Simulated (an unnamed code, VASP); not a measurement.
# Two plane-wave programs on MnO

File POSCAR:

```
MnO
1.0
    0.0000000000      2.2220003300      2.2220003300
    2.2220003300      0.0000000000      2.2220003300
    2.2220003300      2.2220003300      0.0000000000
Mn O
1 1
Direct
    0.0000000000      0.0000000000      0.0000000000
    0.5000000000      0.5000000000      0.5000000000
```

Contents of INCAR.step1:

```
  ALGO = Normal
  EDIFF = 1E-5
  ENCUT = 520
  GGA = PE
  ISIF = 2
  ISMEAR = -1
  ISPIN = 2
  KPAR = 4
  LASPH = True
  LCHARG = False
  LMAXMIX = 4
  LORBIT = 11
  LREAL = False
  LWAVE = True
  MAGMOM = 4 0
  NBANDS = 20
  NELM = 150
  PREC = Accurate
  SIGMA = 0.05
```

Contents of INCAR.step2:

```
  AEXX = 0.5
  ALGO = Normal
  EDIFF = 1E-7
  ENCUT = 520
  GGA = PE
  HFSCREEN = 0.2078699
  ISIF = 2
  ISMEAR = -1
  ISPIN = 2
  ISTART = 1
  KPAR = 4
  LASPH = True
  LCHARG = False
  LHFCALC = True
  LMAXMIX = 4
  LORBIT = 11
  LREAL = False
  LWAVE = False
  MAGMOM = 4 0
  NBANDS = 20
  NELM = 150
  PREC = Accurate
  PRECFOCK = Normal
  SIGMA = 0.05
```

KPOINTS

```
k-points
0
Gamma
  6 6 6
```

The input input.yaml:

```yaml
crystal:
  lattice:
    - [0.0, 2.22200033, 2.22200033]
    - [2.22200033, 0.0, 2.22200033]
    - [2.22200033, 2.22200033, 0.0]
  atoms:
    - { symbol: Mn, position: [0.0, 0.0, 0.0], spin: 4.0 }
    - { symbol: O, position: [0.5, 0.5, 0.5] }
hamiltonian:
  xc:
    exchange: pbe
    correlation: pbe
    exx: { coeff: 0.5, omega: 0.2078699 }
  pseudopotentials: { kind: paw }
magnetization:
  spin_polarized: true
kpoints:
  mp_grid: { grid: [6, 6, 6] }
scf:
  occupations: { method: fermi_dirac, width: 0.05 }
output:
  forces: true
  stress: true
  eigenvalues: true
  write_density: true
  write_potential: true
  elf: true
  volumetric_format: npy
```

Alike in both runs: task single point; functional PBE-based screened hybrid with a share of 0.5 of exact exchange and HFSCREEN = 0.2078699; k mesh 6 × 6 × 6; occupations fermi-dirac, width 0.05 eV; collinear spin.

```csv
,VASP,unnamed code
version,VASP 6.6.1,unnamed code
potentials or method,"VASP PAW PBE potentials, release 64 (Mn_pv, O)",unnamed-code PAW
plane-wave cutoff (eV),520,420
valence electrons in the cell,19,21
```

|  | VASP | unnamed code | unnamed code less VASP |
| --- | --- | --- | --- |
| gap on the k mesh at the Fermi level (eV) | 3.35 | 3.37 | +0.027 |
| least direct gap on the mesh (eV) | 5.71 | 5.72 | +0.019 |
| pressure (GPa) | -1.4 | -2.3 | -0.95 |
| net moment per atom (μB) | 2.50 | 2.50 | 0.000 |
| size of the moment on the site where the two differ most (μB) | 4.64 | 4.38 | -0.263 |

VASP's potentials were made for PBE, not for PBE-based screened hybrid. Site moments also hang on the region over which each program counts them. VASP's potentials hold 19 valence electrons a cell and the unnamed code's 21, so a difference there can come from the potentials and not from the codes.

Noted on the unnamed code's run: the magnetic or orbital state may not be the lowest.

How long it took:

|  | VASP | unnamed code |
| --- | --- | --- |
| wall time | not given | 22 s |
| run on | 4 cores (one MPI rank each) | 2 threads |
| processor | Intel Xeon Platinum 8375C (Ice Lake) | Intel Xeon Platinum 8488C (Sapphire Rapids) |
| launch command | `mpirun -np 4 vasp_std > vasp.out` | `dft run input.yaml --threads 2 --pin off --max-ram 5632MiB --backend cpu --events-out ev --progress --plain --runs-dir out` |

Each run was timed once on a shared host, so it is rough. A time includes anything else that the run computed. The unnamed code was a development build.
